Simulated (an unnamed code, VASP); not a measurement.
**Two plane-wave programs on Hg**

File INCAR:

```
SYSTEM = Hg
PREC     = Accurate       ! precision mode
ENCUT    = 600            ! plane-wave cutoff, eV
EDIFF    = 1E-7           ! SCF threshold, eV
ISMEAR   = -1             ! smearing method
SIGMA    = 0.05           ! smearing width, eV
LREAL    = .FALSE.        ! projectors in reciprocal space
LASPH    = .TRUE.         ! aspherical terms in the spheres
NELM     = 60             ! most SCF steps
ALGO     = Normal         ! electronic algorithm
ISIF     = 3              ! what is computed and relaxed
LWAVE    = .FALSE.        ! write WAVECAR
LCHARG   = .FALSE.        ! write CHGCAR
GGA      = PE             ! functional
IBRION   = 2              ! ionic algorithm
NSW      = 100            ! ionic steps
EDIFFG   = -0.005         ! ionic threshold
```

KPOINTS

```
regular mesh
0
G
  8 8 9
  0 0 0
```

File POSCAR:

```
Hg
1.0
    4.6579744788      0.0000000000      0.0000000000
   -2.3289872394      4.0339242288      0.0000000000
    0.0000000000      0.0000000000      3.9705641482
Hg
3
Direct
    0.3333333333      0.6666666667      0.5000000000
    0.0000000000      0.0000000000      0.0000000000
    0.6666666667      0.3333333333      0.5000000000
```

Input for the unnamed code:

```yaml
crystal:
  lattice:
    - [4.6579744788, 0.0, 0.0]
    - [-2.3289872394, 4.0339242288, 0.0]
    - [0.0, 0.0, 3.9705641482]
  atoms:
    - { symbol: Hg, position: [0.3333333333, 0.6666666667, 0.5] }
    - { symbol: Hg, position: [0.0, 0.0, 0.0] }
    - { symbol: Hg, position: [0.6666666667, 0.3333333333, 0.5] }
kpoints:
  mp_grid: { grid: [8, 8, 9] }
scf:
  occupations: { method: fermi_dirac, width: 0.05 }
hamiltonian:
  xc: pbe
  pseudopotentials: { kind: paw }
output:
  forces: true
  stress: true
  efg: { contact_densities: true }
relax:
  f_tol: 0.005
  max_steps: 80
  cell: {}
```

Alike in both runs: task relaxation of cell and atoms; functional PBE; k mesh 8 × 8 × 9; occupations fermi-dirac, width 0.05 eV; no spin polarisation.

|  | VASP | unnamed code |
| --- | --- | --- |
| version | VASP 6.6.1 | unnamed code |
| potentials or method | VASP PAW PBE potentials, release 64 (Hg) | PAW with the unnamed code's default frozen-core files, scalar-relativistic |
| plane-wave cutoff (eV) | 600 | 420 |
| valence electrons in the cell | 36 | 60 |

```tsv
	VASP	unnamed code	unnamed code less VASP
relaxed volume (Å³/atom)	29.79	29.51	-0.279
relaxed length of the cell vector where the two differ most in proportion (Å)	3.295	3.283	-0.0120
```

VASP's potentials hold 36 valence electrons a cell and the unnamed code's 60, so a difference there can come from the potentials and not from the codes.

Spin-orbit coupling is off throughout. Noted on VASP's run: the volume moved by over 15 %.

Cost of the runs:

|  | unnamed code | VASP |
| --- | --- | --- |
| wall time | 84 s | not given |
| run on | 1 thread | 1 core |
| processor | Arm Neoverse V1 | Intel Xeon Platinum 8259CL (Skylake/Cascade Lake) |
| launch command | `dft run input.yaml --threads 1 --pin off --max-ram 3072MiB --backend cpu --events-out ev --progress --plain --runs-dir out` | `mpirun -np 1 vasp_std > vasp.out` |

Each run was timed once on a host shared with other jobs, which can slow it. The unnamed code's time covers its whole relaxation, of 14 steps. The unnamed code was a development build.
